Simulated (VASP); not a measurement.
# Br (Fmmm) in VASP: single point with PBE

Aim: the single point of Br with PBE.

All numbers are computed with VASP 6.6.1; they aren't measurements. Logs are shortened: lines on timing, memory, paths and dates and some standing lists are left out, and cuts for length are marked.

## (1) The cell of the first run

The typed cell holds 4 atoms: a = 2.945 Å, b = 2.945 Å, c = 7.176 Å, α = 90.00°, β = 90.00°, γ = 74.91°.

## (2) Single point, PBE

Input file INCAR:

```
SYSTEM = Br
ALGO     = Normal         ! electronic algorithm
EDIFF    = 1E-7           ! SCF threshold, eV
ENCUT    = 520            ! plane-wave cutoff, eV
GGA      = PE             ! functional
ISIF     = 2              ! what is computed and relaxed
ISMEAR   = 0              ! smearing method
LASPH    = .True.         ! aspherical terms in the spheres
LCHARG   = .False.        ! write CHGCAR
LREAL    = .False.        ! projectors in reciprocal space
LWAVE    = .False.        ! write WAVECAR
NBANDS   = 22             ! bands
NELM     = 100            ! most SCF steps
PREC     = Accurate       ! precision mode
SIGMA    = 0.1            ! smearing width, eV
```

Input file KPOINTS:

```
k-points
0
Gamma
  14 14 6
  0 0 0
```

Input file POSCAR:

```
Br
1.0
    2.3381695239     -1.7910930288      0.0000000000
    2.3381695239      1.7910930288      0.0000000000
    0.0000000000      0.0000000000      7.1760675745
Br
4
Direct
    0.2500000000      0.7500000000      0.6250000000
    0.7500000000      0.2500000000      0.3750000000
    0.2500000000      0.7500000000      0.1250000000
    0.7500000000      0.2500000000      0.8750000000
```

Potentials or basis: VASP PAW PBE potentials, release 64 (Br).

Run with:

```bash
cat potpaw_PBE.64/Br/POTCAR > POTCAR
mpirun -np 1 vasp_std > vasp.out
```

OUTCAR:

```text
SYSTEM = Br
   EDIFF = 1E-7
   ENCUT = 520
   GGA = PE
   ISIF = 2
   ISMEAR = 0
   LASPH = .True.
   LREAL = .False.
   NELM = 100
   PREC = Accurate

 ion  position               nearest neighbor table
   1  0.250  0.750  0.625-   2 2.54   4 2.54   2 2.54   4 2.54
   2  0.750  0.250  0.375-   1 2.54   3 2.54   1 2.54   3 2.54
   3  0.250  0.750  0.125-   2 2.54   4 2.54   2 2.54   4 2.54
   4  0.750  0.250  0.875-   1 2.54   3 2.54   1 2.54   3 2.54

  LATTYP: Found a base centered orthorhombic cell.
 ALAT       =     3.5821860576
 B/A-ratio  =     1.3054428141
 C/A-ratio  =     2.0032648944

  Lattice vectors:

 A1 = (  -2.3381695239,  -1.7910930288,   0.0000000000)
 A2 = (   2.3381695239,  -1.7910930288,   0.0000000000)
 A3 = (   0.0000000000,   0.0000000000,   7.1760675745)

Analysis of symmetry for initial positions (statically):
=====================================================================
 Subroutine PRICEL returns following result:

  LATTYP: Found a face centered orthorhombic cell.
 ALAT       =     3.5821860576
 B/A-ratio  =     1.0016324472
 C/A-ratio  =     1.3054428141

  Lattice vectors:

 A1 = (  -2.3381695239,   0.0000000000,   1.7940168936)
 A2 = (  -2.3381695239,  -1.7910930288,   0.0000000000)
 A3 = (   0.0000000000,  -1.7910930288,   1.7940168936)

   4 primitive cells build up your supercell.

 Routine SETGRP: Setting up the symmetry group for a
 base centered orthorhombic supercell.

 Subroutine GETGRP returns: Found  8 space group operations
 (whereof  4 operations were pure point group operations)
 out of a pool of  8 trial point group operations.

The static configuration has the point symmetry C_2h.
 The point group associated with its full space group is D_2h.

Analysis of symmetry for dynamics (positions and initial velocities):
=====================================================================
 Subroutine PRICEL returns following result:

  LATTYP: Found a face centered orthorhombic cell.
 ALAT       =     3.5821860576
 B/A-ratio  =     1.0016324472
 C/A-ratio  =     1.3054428141

  Lattice vectors:

 A1 = (  -2.3381695239,   0.0000000000,   1.7940168936)
 A2 = (  -2.3381695239,  -1.7910930288,   0.0000000000)
 A3 = (   0.0000000000,  -1.7910930288,   1.7940168936)

   4 primitive cells build up your supercell.

 Routine SETGRP: Setting up the symmetry group for a
 base centered orthorhombic supercell.

 Subroutine GETGRP returns: Found  8 space group operations
 (whereof  4 operations were pure point group operations)
 out of a pool of  8 trial point group operations.

The dynamic configuration has the point symmetry C_2h.
 The point group associated with its full space group is D_2h.

 Subroutine INISYM returns: Found  8 space group operations
 (whereof  4 operations are pure point group operations),
 and found     4 'primitive' translations

----------------------------------------------------------------------------------------

                                     Primitive cell

  volume of cell :      15.0263

  direct lattice vectors                    reciprocal lattice vectors
    -2.338169524  0.000000000  1.794016894    -0.213842493  0.279159146  0.278704176
    -2.338169524 -1.791093029  0.000000000    -0.213842493 -0.279159146 -0.278704176
     0.000000000 -1.791093029  1.794016894     0.213842493 -0.279159146  0.278704176

  length of vectors
     2.947122891  2.945343946  2.535056381     0.448703085  0.448703085  0.448703085

  position of ions in fractional coordinates (direct lattice)
     0.000000000  0.000000000  0.500000000

  ion indices of the primitive-cell ions
   primitive index   ion index
                 1           1

----------------------------------------------------------------------------------------

 KPOINTS: k-points

Automatic generation of k-mesh.
 Grid dimensions read from file:
 generate k-points for:   14   14    6

 Generating k-lattice:

  Cartesian coordinates                     Fractional coordinates (reciprocal lattice)
     0.015274464 -0.019939939  0.000000000     0.071428571  0.000000000  0.000000000
     0.015274464  0.019939939  0.000000000     0.000000000  0.071428571  0.000000000
     0.000000000  0.000000000  0.023225348     0.000000000  0.000000000  0.166666667

  Length of vectors
     0.025117930  0.025117930  0.023225348

  Shift w.r.t. Gamma in fractional coordinates (k-lattice)
     0.000000000  0.000000000  0.000000000

 Subroutine IBZKPT returns following result:
 ===========================================

 Found    228 irreducible k-points:

 Following reciprocal coordinates:
            Coordinates               Weight
  0.000000  0.000000  0.000000      1.000000
  0.071429  0.000000  0.000000      4.000000
  0.142857 -0.000000  0.000000      4.000000
  0.214286  0.000000  0.000000      4.000000
  0.285714  0.000000  0.000000      4.000000
  0.357143  0.000000  0.000000      4.000000
[... 16 lines left out ...]
  0.214286  0.142857  0.000000      4.000000
  0.285714  0.142857  0.000000      4.000000
 [... further k-points ...]
   k-points           NKPTS =    228   k-points in BZ     NKDIM =    228   number of bands    NBANDS=     22
   number of dos      NEDOS =    301   number of ions     NIONS =      4
   total plane-waves  NPLWV =  31104
   dimension x,y,z NGX =    24 NGY =   24 NGZ =   54
   dimension x,y,z NGXF=    48 NGYF=   48 NGZF=  108
   ions per type =               4
   NGX,Y,Z   is equivalent  to a cutoff of  13.55, 13.55, 12.51 a.u.
   NGXF,Y,Z  is equivalent  to a cutoff of  27.09, 27.09, 25.02 a.u.
 SYSTEM =  Br
   PREC   = accura    normal or accurate (medium, high low for compatibility)
   ISTART =      0    job   : 0-new  1-cont  2-samecut
   ICHARG =      2    charge: 1-file 2-atom 10-const
   ISPIN  =      1    spin polarized calculation?
   LNONCOLLINEAR =      F non collinear calculations
   LSORBIT =      F    spin-orbit coupling
   LASPH  =      T    aspherical Exc in radial PAW
   ENCUT  =  520.0 eV  38.22 Ry    6.18 a.u.   5.48  5.48 13.34*2*pi/ulx,y,z
   NELM   =    100;   NELMIN=  2; NELMDL= -5     # of ELM steps
   EDIFF  = 0.1E-06   stopping-criterion for ELM
   LREAL  =      F    real-space projection
   EDIFFG = 0.1E-05   stopping-criterion for IOM
   NSW    =      0    number of steps for IOM
   IBRION =     -1    ionic relax: 0-MD 1-quasi-New 2-CG
   NFREE  =      0    steps in history (QN), initial steepest desc. (CG)
   ISIF   =      2    stress and relaxation
   ISYM   =      2    0-nonsym 1-usesym 2-fastsym
   POTIM  = 0.5000    time-step for ionic-motion
   TEBEG  =    0.0;   TEEND  =   0.0 temperature during run
   PSTRESS=    0.0 pullay stress
   NELECT =      28.0000    total number of electrons
   NUPDOWN=      -1.0000    fix difference up-down
   EMIN   =  10.00;   EMAX   =-10.00  energy-range for DOS
   EFERMI =   0.00;   METHOD = LEGACY
   ISMEAR =     0;   SIGMA  =   0.10  broadening in eV -4-tet -1-fermi 0-gaus
   EFERMI_NEDOS =   21; number of points for ismear=-14 and -15
   IALGO  =     38    algorithm
   IMIX   =      4    mixing-type and parameters
     AMIX     =   0.40;   BMIX     =  1.00
     AMIX_MAG =   1.60;   BMIX_MAG =  1.00
  volume/ion in A,a.u.               =      15.03       101.40
  Fermi-wavevector in a.u.,A,eV,Ry     =   1.269085  2.398222 21.913218  1.610576
  Thomas-Fermi vector in A             =   2.402145
   LORBIT       =      0    0 simple, 1 ext, 2 COOP (PROOUT), +10 PAW based schemes
   GGA     = PE    functional components
   LHFCALC =     F    Hartree Fock is set to
   AEXX    =    0.0000 exact exchange contribution
   IVDW    =     0    specifies the selected vdW correction
   LEPSILON=     F    determine dielectric tensor
   LRPA    =     F    only Hartree local field effects (RPA)
 non-spin polarized calculation
 Gauss-broadening in eV      SIGMA  =   0.10
  energy-cutoff  :      520.00
  volume of cell :       60.11
 maximum number of plane-waves:      1645
 NGX is ok and might be reduce to    24

 number of electron      27.9999999 magnetization

 Free energy of the ion-electron system (eV)
  ---------------------------------------------------
  ext. energy  EPLUGINS =         0.00000000
  ---------------------------------------------------
  free energy    TOTEN  =         1.20128224 eV

  energy without entropy =        1.21093417  energy(sigma->0) =        1.20610820

 E-fermi :   9.6994     XC(G=0): -12.0759

 val. band max:        9.6912829971   @ k =   0.2857   0.2143   0.1667
 cond. band min:       9.7037443741   @ k =  -0.2857   0.1429   0.1667
 fundamental gap:      0.0124613770
 Fermi energy:         9.6993541006

 k-point     1 :       0.0000    0.0000    0.0000
  band No.  band energies     occupation
      1     -11.4485      2.00000
      2      -8.9242      2.00000
      3      -8.9242      2.00000
      4      -3.8165      2.00000
      5       1.1204      2.00000
      6       4.2715      2.00000
[... 14 lines left out ...]
     21      19.0831      0.00000
     22      19.0831      0.00000

 k-point     2 :       0.0714    0.0000    0.0000
  band No.  band energies     occupation
      1     -11.3674      2.00000
      2      -8.8550      2.00000
      3      -8.8550      2.00000
      4      -3.8721      2.00000
      5       1.2059      2.00000
      6       4.1492      2.00000
[... 14 lines left out ...]
     21      19.2951      0.00000
     22      19.2951      0.00000

 k-point     3 :       0.1429   -0.0000    0.0000
  band No.  band energies     occupation
      1     -11.1251      2.00000
      2      -8.6516      2.00000
      3      -8.6516      2.00000
      4      -4.0628      2.00000
      5       1.4616      2.00000
      6       3.8006      2.00000
[... 14 lines left out ...]
     21      20.1240      0.00000
     22      20.1241      0.00000
[... 476 lines left out ...]
 k-point    23 :       0.2143    0.1429    0.0000
  band No.  band energies     occupation
      1     -10.7069      2.00000
      2      -8.2712      2.00000
      3      -8.2712      2.00000
      4      -3.8818      2.00000
      5       1.8449      2.00000
      6       3.0571      2.00000
[... 14 lines left out ...]
     21      18.8670      0.00000
     22      19.9783      0.00000

 k-point    24 :       0.2857    0.1429    0.0000
  band No.  band energies     occupation
      1     -10.2624      2.00000
      2      -7.9124      2.00000
      3      -7.9124      2.00000
      4      -4.2591      2.00000
      5       2.2954      2.00000
      6       2.7507      2.00000
[... 14 lines left out ...]
     21      19.4843      0.00000
     22      20.1055      0.00000

 [... further k-points ...]

------------------------ aborting loop because EDIFF is reached ----------------------------------------

  FORCE on cell =-STRESS in cart. coord.  units (eV):
  Direction    XX          YY          ZZ          XY          YZ          ZX
  --------------------------------------------------------------------------------------
  -------------------------------------------------------------------------------------
  Total       27.0514240     27.0573328     27.0552621      0.0000000      0.0000000      0.0000000
  in kB      721.0909753    721.2484813    721.1932841      0.0000000      0.0000000      0.0000000
  external PRESSURE =     721.1775802 kB  Pullay stress =       0.0000000 kB

 VOLUME and BASIS-vectors are now :
 -----------------------------------------------------------------------------
  energy-cutoff  :      520.00
  volume of cell :       60.11
      direct lattice vectors                 reciprocal lattice vectors
     2.338169524 -1.791093029  0.000000000     0.213842493 -0.279159146  0.000000000
     2.338169524  1.791093029  0.000000000     0.213842493  0.279159146  0.000000000
     0.000000000  0.000000000  7.176067575     0.000000000  0.000000000  0.139352088

 POSITION                                       TOTAL-FORCE (eV/Angst)
 -----------------------------------------------------------------------------------
      2.33817      0.89555      4.48504        -0.000000      0.000000      0.000000
      2.33817     -0.89555      2.69103         0.000000     -0.000000     -0.000000
      2.33817      0.89555      0.89701        -0.000000     -0.000000      0.000000
      2.33817     -0.89555      6.27906         0.000000     -0.000000      0.000000
 -----------------------------------------------------------------------------------
    total drift:                                0.000000     -0.000000     -0.000000

  FREE ENERGIE OF THE ION-ELECTRON SYSTEM (eV)
  ---------------------------------------------------
  free  energy   TOTEN  =         1.2012822441 eV

  energy  without entropy=        1.2109341656  energy(sigma->0) =        1.20610820
```

Run time: 82 s. Hardware: 1 thread of Intel Xeon 6975P-C (Granite Rapids), shared host; peak memory 0.33 GiB.

Results:

| Item | Value |
| --- | --- |
| Free energy | 1.2013 eV |
| Pressure | 72.1 GPa |
| Band gap on the k mesh | zero (bands 14 and 15 overlap by 2.86 eV) |

Caveat: the cell stands under pressure.
